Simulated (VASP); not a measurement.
# In (I4/mmm) in VASP: single point with PBEsol

Aim: the single point of In with PBEsol.

All numbers are computed with VASP 6.6.1; they aren't measurements. Logs are shortened: lines on timing, memory, paths and dates and some standing lists are left out, and cuts for length are marked.

## Step 1: The cell of the first run

The typed cell holds 1 atom: a = 3.306 Å, b = 3.306 Å, c = 3.306 Å, α = 119.99°, β = 119.99°, γ = 90.01°.

This isn't the form of In at room conditions, which is tetragonal.

## Step 2: Single point, PBEsol

The input, INCAR:

```
SYSTEM = In
PREC     = Accurate       ! precision mode
ENCUT    = 500            ! plane-wave cutoff, eV
EDIFF    = 1E-6           ! SCF threshold, eV
ISMEAR   = -1             ! smearing method
SIGMA    = 0.05           ! smearing width, eV
LREAL    = .FALSE.        ! projectors in reciprocal space
LASPH    = .TRUE.         ! aspherical terms in the spheres
NELM     = 120            ! most SCF steps
ALGO     = Normal         ! electronic algorithm
ISIF     = 2              ! what is computed and relaxed
LWAVE    = .FALSE.        ! write WAVECAR
LCHARG   = .FALSE.        ! write CHGCAR
GGA      = PS             ! functional
NBANDS   = 12             ! bands
GGA_COMPAT= .FALSE.
```

The input, KPOINTS:

```
Automatic mesh
0
G
  10 10 10
  0 0 0
```

The input, POSCAR:

```
In
1.0
   -1.6529992699      1.6529992699      2.3371104563
    1.6529992699     -1.6529992699      2.3371104563
    1.6529992699      1.6529992699     -2.3371104563
In
1
Direct
    0.0000000000      0.0000000000      0.0000000000
```

Potentials or basis: VASP PAW PBE potentials, release 64 (In_d).

On the command line:

```bash
cat potpaw_PBE.64/In_d/POTCAR > POTCAR
mpirun -np 1 vasp_std > vasp.out
```

OUTCAR:

```text
SYSTEM = In
   PREC = Accurate
   ENCUT = 500
   EDIFF = 1E-6
   ISMEAR = -1
   LREAL = .FALSE.
   LASPH = .TRUE.
   NELM = 120
   ISIF = 2
   GGA = PS

 ion  position               nearest neighbor table
   1  0.000  0.000  0.000-

  LATTYP: Found a body centered tetragonal cell.
 ALAT       =     3.3059985398
 C/A-ratio  =     1.4138605496

  Lattice vectors:

 A1 = (  -1.6529992699,   1.6529992699,   2.3371104563)
 A2 = (   1.6529992699,  -1.6529992699,   2.3371104563)
 A3 = (   1.6529992699,   1.6529992699,  -2.3371104563)

Analysis of symmetry for initial positions (statically):
=====================================================================
 Subroutine PRICEL returns:
 Original cell was already a primitive cell.

 Routine SETGRP: Setting up the symmetry group for a
 body centered tetragonal supercell.

 Subroutine GETGRP returns: Found 16 space group operations
 (whereof 16 operations were pure point group operations)
 out of a pool of 16 trial point group operations.

The static configuration has the point symmetry D_4h.

Analysis of symmetry for dynamics (positions and initial velocities):
=====================================================================
 Subroutine PRICEL returns:
 Original cell was already a primitive cell.

 Routine SETGRP: Setting up the symmetry group for a
 body centered tetragonal supercell.

 Subroutine GETGRP returns: Found 16 space group operations
 (whereof 16 operations were pure point group operations)
 out of a pool of 16 trial point group operations.

The dynamic configuration has the point symmetry D_4h.

 Subroutine INISYM returns: Found 16 space group operations
 (whereof 16 operations are pure point group operations),
 and found     1 'primitive' translations

----------------------------------------------------------------------------------------

                                     Primitive cell

  volume of cell :      25.5437

  direct lattice vectors                    reciprocal lattice vectors
    -1.652999270  1.652999270  2.337110456     0.000000000  0.302480472  0.213939396
     1.652999270 -1.652999270  2.337110456     0.302480472  0.000000000  0.213939396
     1.652999270  1.652999270 -2.337110456     0.302480472  0.302480472  0.000000000

  length of vectors
     3.305585948  3.305585948  3.305585948     0.370492242  0.370492242  0.427771986

  position of ions in fractional coordinates (direct lattice)
     0.000000000  0.000000000  0.000000000

  ion indices of the primitive-cell ions
   primitive index   ion index
                 1           1

----------------------------------------------------------------------------------------

 KPOINTS: Automatic mesh

Automatic generation of k-mesh.
 Grid dimensions read from file:
 generate k-points for:   10   10   10

 Generating k-lattice:

  Cartesian coordinates                     Fractional coordinates (reciprocal lattice)
     0.000000000  0.030248047  0.021393940     0.100000000  0.000000000  0.000000000
     0.030248047  0.000000000  0.021393940     0.000000000  0.100000000  0.000000000
     0.030248047  0.030248047  0.000000000     0.000000000  0.000000000  0.100000000

  Length of vectors
     0.037049224  0.037049224  0.042777199

  Shift w.r.t. Gamma in fractional coordinates (k-lattice)
     0.000000000  0.000000000  0.000000000

 Subroutine IBZKPT returns following result:
 ===========================================

 Found    102 irreducible k-points:

 Following reciprocal coordinates:
            Coordinates               Weight
  0.000000  0.000000  0.000000      1.000000
  0.100000  0.000000  0.000000      8.000000
  0.200000  0.000000  0.000000      8.000000
  0.300000 -0.000000  0.000000      8.000000
  0.400000 -0.000000  0.000000      8.000000
  0.500000 -0.000000  0.000000      4.000000
[... 16 lines left out ...]
  0.300000  0.300000  0.000000      8.000000
  0.400000  0.300000  0.000000     16.000000
 [... further k-points ...]
   k-points           NKPTS =    102   k-points in BZ     NKDIM =    102   number of bands    NBANDS=     12
   number of dos      NEDOS =    301   number of ions     NIONS =      1
   total plane-waves  NPLWV =  13824
   dimension x,y,z NGX =    24 NGY =   24 NGZ =   24
   dimension x,y,z NGXF=    48 NGYF=   48 NGZF=   48
   ions per type =               1
   NGX,Y,Z   is equivalent  to a cutoff of  12.07, 12.07, 12.07 a.u.
   NGXF,Y,Z  is equivalent  to a cutoff of  24.14, 24.14, 24.14 a.u.
 SYSTEM =  In
   PREC   = accura    normal or accurate (medium, high low for compatibility)
   ISTART =      0    job   : 0-new  1-cont  2-samecut
   ICHARG =      2    charge: 1-file 2-atom 10-const
   ISPIN  =      1    spin polarized calculation?
   LNONCOLLINEAR =      F non collinear calculations
   LSORBIT =      F    spin-orbit coupling
   LASPH  =      T    aspherical Exc in radial PAW
   ENCUT  =  500.0 eV  36.75 Ry    6.06 a.u.   6.03  6.03  6.03*2*pi/ulx,y,z
   NELM   =    120;   NELMIN=  2; NELMDL= -5     # of ELM steps
   EDIFF  = 0.1E-05   stopping-criterion for ELM
   LREAL  =      F    real-space projection
   EDIFFG = 0.1E-04   stopping-criterion for IOM
   NSW    =      0    number of steps for IOM
   IBRION =     -1    ionic relax: 0-MD 1-quasi-New 2-CG
   NFREE  =      0    steps in history (QN), initial steepest desc. (CG)
   ISIF   =      2    stress and relaxation
   ISYM   =      2    0-nonsym 1-usesym 2-fastsym
   POTIM  = 0.5000    time-step for ionic-motion
   TEBEG  =    0.0;   TEEND  =   0.0 temperature during run
   PSTRESS=    0.0 pullay stress
   NELECT =      13.0000    total number of electrons
   NUPDOWN=      -1.0000    fix difference up-down
   EMIN   =  10.00;   EMAX   =-10.00  energy-range for DOS
   EFERMI =   0.00;   METHOD = LEGACY
   ISMEAR =    -1;   SIGMA  =   0.05  broadening in eV -4-tet -1-fermi 0-gaus
   EFERMI_NEDOS =   21; number of points for ismear=-14 and -15
   IALGO  =     38    algorithm
   IMIX   =      4    mixing-type and parameters
     AMIX     =   0.40;   BMIX     =  1.00
     AMIX_MAG =   1.60;   BMIX_MAG =  1.00
  volume/ion in A,a.u.               =      25.54       172.38
  Fermi-wavevector in a.u.,A,eV,Ry     =   1.307057  2.469979 23.244156  1.708397
  Thomas-Fermi vector in A             =   2.437817
   LORBIT       =      0    0 simple, 1 ext, 2 COOP (PROOUT), +10 PAW based schemes
   GGA     = PS    functional components
   LHFCALC =     F    Hartree Fock is set to
   AEXX    =    0.0000 exact exchange contribution
   IVDW    =     0    specifies the selected vdW correction
   LEPSILON=     F    determine dielectric tensor
   LRPA    =     F    only Hartree local field effects (RPA)
 non-spin polarized calculation
  energy-cutoff  :      500.00
  volume of cell :       25.54
 maximum number of plane-waves:       662
   NGX = 13   NGY = 13   NGZ = 13

 number of electron      13.0000011 magnetization

 Free energy of the ion-electron system (eV)
  ---------------------------------------------------
  ext. energy  EPLUGINS =         0.00000000
  ---------------------------------------------------
  free energy    TOTEN  =        -3.00264287 eV

  energy without entropy =       -3.00063812  energy(sigma->0) =       -3.00164050

 E-fermi :   7.5570     XC(G=0): -10.5197

 val. band max:        7.5072656221   @ k =  -0.4000   0.4000   0.3000
 cond. band min:       7.7724069083   @ k =  -0.3000   0.5000   0.3000
 fundamental gap:      0.2651412861
 Fermi energy:         7.5569711061

 k-point     1 :       0.0000    0.0000    0.0000
  band No.  band energies     occupation
      1      -6.9384      2.00000
      2      -6.9384      2.00000
      3      -6.9381      2.00000
      4      -6.7530      2.00000
      5      -6.7527      2.00000
      6      -2.1025      2.00000
      7      18.3952      0.00000
      8      18.3958      0.00000
      9      18.3958      0.00000
     10      19.2051      0.00000
     11      21.8217      0.00000
     12      21.8219      0.00000

 k-point     2 :       0.1000    0.0000    0.0000
  band No.  band energies     occupation
      1      -6.9420      2.00000
      2      -6.9209      2.00000
      3      -6.9207      2.00000
      4      -6.7545      2.00000
      5      -6.7542      2.00000
      6      -1.8790      2.00000
      7      15.9831      0.00000
      8      18.0215      0.00000
      9      18.0219      0.00000
     10      19.0328      0.00000
     11      22.4825      0.00000
     12      22.4829      0.00000

 k-point     3 :       0.2000    0.0000    0.0000
  band No.  band energies     occupation
      1      -6.9560      2.00000
      2      -6.8945      2.00000
      3      -6.8942      2.00000
      4      -6.7382      2.00000
      5      -6.7380      2.00000
      6      -1.1990      2.00000
      7      12.4890      0.00000
      8      17.3386      0.00000
      9      17.3404      0.00000
     10      18.9328      0.00000
     11      22.4187      0.00000
     12      22.6673      0.00000

 k-point     4 :       0.3000   -0.0000    0.0000
  band No.  band energies     occupation
      1      -6.9810      2.00000
      2      -6.9005      2.00000
      3      -6.9002      2.00000
      4      -6.6775      2.00000
      5      -6.6775      2.00000
      6      -0.0482      2.00000
      7       9.2041      0.00000
      8      16.7342      0.00000
      9      16.7375      0.00000
     10      18.7728      0.00000
     11      21.4022      0.00000
     12      21.4078      0.00000

 k-point     5 :       0.4000   -0.0000    0.0000
  band No.  band energies     occupation
      1      -7.0062      2.00000
      2      -6.9200      2.00000
      3      -6.9196      2.00000
      4      -6.6125      2.00000
      5      -6.6124      2.00000
      6       1.5671      2.00000
      7       6.2805      2.00000
      8      16.3319      0.00000
      9      16.3364      0.00000
     10      18.5919      0.00000
     11      20.6225      0.00000
     12      20.6273      0.00000
[... 228 lines left out ...]
      1      -7.0401      2.00000
      2      -6.8919      2.00000
      3      -6.7782      2.00000
      4      -6.7568      2.00000
      5      -6.6556      2.00000
      6      -0.0610      2.00000
      7      11.9432      0.00000
      8      14.0576      0.00000
      9      14.5637      0.00000
     10      16.7391      0.00000
     11      18.2971      0.00000
     12      25.9118      0.00000

 k-point    22 :      -0.2000    0.2000    0.0000
  band No.  band energies     occupation
      1      -7.0204      2.00000
      2      -6.8484      2.00000
      3      -6.8094      2.00000
      4      -6.8093      2.00000
      5      -6.6997      2.00000
      6      -0.9005      2.00000
      7      14.8132      0.00000
      8      14.8140      0.00000
      9      15.5013      0.00000
     10      16.9609      0.00000
     11      17.9826      0.00000
     12      26.1624      0.00000

 k-point    23 :       0.3000    0.3000    0.0000
  band No.  band energies     occupation
      1      -6.9984      2.00000
      2      -6.8270      2.00000
      3      -6.7626      2.00000
      4      -6.7534      2.00000
      5      -6.6709      2.00000
      6       3.3259      2.00000
      7       8.0569      0.00009
      8       8.1002      0.00004
      9      14.3784      0.00000
     10      16.7430      0.00000
     11      24.6280      0.00000
     12      24.8405      0.00000

 k-point    24 :       0.4000    0.3000    0.0000
  band No.  band energies     occupation
      1      -7.0446      2.00000
      2      -6.8786      2.00000
      3      -6.7324      2.00000
      4      -6.7253      2.00000
      5      -6.6056      2.00000
      6       4.8213      2.00000
      7       6.0768      2.00000
      8       8.6556      0.00000
      9      13.3276      0.00000
     10      16.1029      0.00000
     11      23.1523      0.00000
     12      25.4536      0.00000

 [... further k-points ...]

------------------------ aborting loop because EDIFF is reached ----------------------------------------

  FORCE on cell =-STRESS in cart. coord.  units (eV):
  Direction    XX          YY          ZZ          XY          YZ          ZX
  --------------------------------------------------------------------------------------
  -------------------------------------------------------------------------------------
  Total       -0.0020140     -0.0020140     -0.0014888      0.0000000     -0.0000000      0.0000000
  in kB       -0.1263242     -0.1263242     -0.0933791      0.0000000     -0.0000000      0.0000000
  external PRESSURE =      -0.1153425 kB  Pullay stress =       0.0000000 kB

 VOLUME and BASIS-vectors are now :
 -----------------------------------------------------------------------------
  energy-cutoff  :      500.00
  volume of cell :       25.54
      direct lattice vectors                 reciprocal lattice vectors
    -1.652999270  1.652999270  2.337110456     0.000000000  0.302480472  0.213939396
     1.652999270 -1.652999270  2.337110456     0.302480472  0.000000000  0.213939396
     1.652999270  1.652999270 -2.337110456     0.302480472  0.302480472  0.000000000

 POSITION                                       TOTAL-FORCE (eV/Angst)
 -----------------------------------------------------------------------------------
      0.00000      0.00000      0.00000        -0.000000     -0.000000      0.000000
 -----------------------------------------------------------------------------------
    total drift:                               -0.000000      0.000000     -0.000000

  FREE ENERGIE OF THE ION-ELECTRON SYSTEM (eV)
  ---------------------------------------------------
  free  energy   TOTEN  =        -3.0026428716 eV

  energy  without entropy=       -3.0006381240  energy(sigma->0) =       -3.00164050
```

Wall time 14 s (1 thread of Intel Xeon 8481C, shared host); peak memory 0.15 GiB.

Results:

```
Free energy            : -3.0026 eV
Pressure               : 0.0 GPa
Band gap on the k mesh : zero (an odd number of electrons rules out a gap without spin polarisation)
```

Levels at points of the mesh, in eV from the Fermi level:
```tsv
k point	band 4	band 5	band 6	band 7	band 8	band 9
(0.00, 0.00, 0.00)	-14.31	-14.31	-9.66	10.84	10.84	10.84
(0.50, 0.00, 0.00)	-14.14	-14.14	-4.28	-3.43	8.63	8.64
(0.50, 0.50, 0.00)	-14.10	-14.10	-2.23	-1.99	4.14	4.14
(0.50, 0.50, 0.50)	-14.10	-14.10	-2.23	-1.98	4.14	4.14
```

Caveat: the PAW data sets were made with another functional, which shifts forces and pressure a little; spin-orbit coupling is left out, which moves the levels of the heavy elements.

The gap in the log of VASP goes by the Fermi energy; the results here count the filled bands.